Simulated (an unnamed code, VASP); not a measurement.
One calculation of C, two programs

File POSCAR:

```
C
1.0
    2.4316858731      0.0000000000      0.0000000000
    0.0000000000      4.2103931521      0.0000000000
    0.0000000000      0.0000000000      7.1243311621
C
8
Direct
    0.5000000000      0.4166311002      0.7500062470
    0.5000000000      0.9166311002      0.2499937530
    0.5000000000      0.5833688998      0.2499937530
    0.5000000000      0.0833688998      0.7500062470
    0.0000000000      0.9166311002      0.7500062470
    0.0000000000      0.4166311002      0.2499937530
    0.0000000000      0.0833688998      0.2499937530
    0.0000000000      0.5833688998      0.7500062470
```

The input INCAR.step1:

```
SYSTEM = C
ALGO     = Normal         ! electronic algorithm
EDIFF    = 1E-4           ! SCF threshold, eV
ENCUT    = 520            ! plane-wave cutoff, eV
GGA      = PE             ! functional
ISMEAR   = 0              ! smearing method
LASPH    = .TRUE.         ! aspherical terms in the spheres
LCHARG   = .FALSE.        ! write CHGCAR
LREAL    = .FALSE.        ! projectors in reciprocal space
LWAVE    = .TRUE.         ! write WAVECAR
NBANDS   = 26             ! bands
NELM     = 100            ! most SCF steps
PREC     = Accurate       ! precision mode
SIGMA    = 0.1            ! smearing width, eV
```

The input INCAR.step2:

```
SYSTEM = C
ALGO     = Normal         ! electronic algorithm
EDIFF    = 1E-6           ! SCF threshold, eV
ENCUT    = 520            ! plane-wave cutoff, eV
ISIF     = 2              ! what is computed and relaxed
ISMEAR   = 0              ! smearing method
ISTART   = 1            
LASPH    = .TRUE.         ! aspherical terms in the spheres
LCHARG   = .TRUE.         ! write CHGCAR
LELF     = .TRUE.         ! ELF
LMIXTAU  = .TRUE.       
LREAL    = .FALSE.        ! projectors in reciprocal space
LVHAR    = .TRUE.       
LWAVE    = .FALSE.        ! write WAVECAR
METAGGA  = R2SCAN         ! meta-GGA
NBANDS   = 26             ! bands
NELM     = 100            ! most SCF steps
PREC     = Accurate       ! precision mode
SIGMA    = 0.1            ! smearing width, eV
```

Contents of KPOINTS:

```
k-points
0
G
  14 8 6
  0 0 0
```

Input for the unnamed code:

```yaml
crystal:
  lattice:
    - [2.4316858731, 0.0, 0.0]
    - [0.0, 4.2103931521, 0.0]
    - [0.0, 0.0, 7.1243311621]
  atoms:
    - { symbol: C, position: [0.5, 0.4166311002, 0.750006247] }
    - { symbol: C, position: [0.5, 0.9166311002, 0.249993753] }
    - { symbol: C, position: [0.5, 0.5833688998, 0.249993753] }
    - { symbol: C, position: [0.5, 0.0833688998, 0.750006247] }
    - { symbol: C, position: [0.0, 0.9166311002, 0.750006247] }
    - { symbol: C, position: [0.0, 0.4166311002, 0.249993753] }
    - { symbol: C, position: [0.0, 0.0833688998, 0.249993753] }
    - { symbol: C, position: [0.0, 0.5833688998, 0.750006247] }
basis:
  ecutwfc: 500
kpoints:
  mp_grid: { grid: [14, 8, 6] }
  band_path: { path: [VBM, CBM], npoints: 2 }
hamiltonian:
  xc: r2scan
scf:
  occupations: { method: gaussian, width: 0.1 }
output:
  forces: true
  stress: true
  eigenvalues: true
checkpoint:
  read: start.run
  write: ck
  compress: false
  write_wavefunctions: false
  write_every: 100000
```

Alike in both runs: task single point; functional r2SCAN; k mesh 14 × 8 × 6; occupations gaussian, width 0.1 eV; no spin polarisation.

|  | VASP | unnamed code |
| --- | --- | --- |
| version | VASP 6.6.1 | unnamed code |
| potentials or method | VASP PAW PBE potentials, release 64 (C) | scalar-relativistic, plane waves, PAW |
| plane-wave cutoff (eV) | 520 | 500 |
| valence electrons in the cell | 32 | 32 |

The unnamed code gave:

| Quantity | Value |
| --- | --- |
| gap on the k mesh at the Fermi level (eV) | 0.08 |
| least direct gap on the mesh (eV) | 0.09 |
| pressure (GPa) | 8.5 |
| traceless stress, the component that is largest in VASP (GPa) | -8.48 |

Problem. Estimate VASP's values.

Solution. gap on the k mesh at the Fermi level (eV): 0.08; least direct gap on the mesh (eV): 0.09; pressure (GPa): 9.1; traceless stress, the component that is largest in VASP (GPa): -9.25.

VASP's potentials were made for PBE, not for r2SCAN. The functional is the same, so the differences come from potentials, cutoffs and numerics. The unnamed code's warnings: band edges overlap, structure snapped to symmetry.

Cost of the runs:

- unnamed code: 49 s of wall time on 1 thread of an Intel Xeon Platinum 8488C (Sapphire Rapids), started by `dft run input.yaml --threads 1 --pin off --max-ram 2560MiB --backend cpu --events-out ev --progress --plain --runs-dir out`.

Each run was timed once on a host shared with other jobs, which can slow it. A time includes anything else that the run computed. The unnamed code was a development build. These times show the scale of the cost.
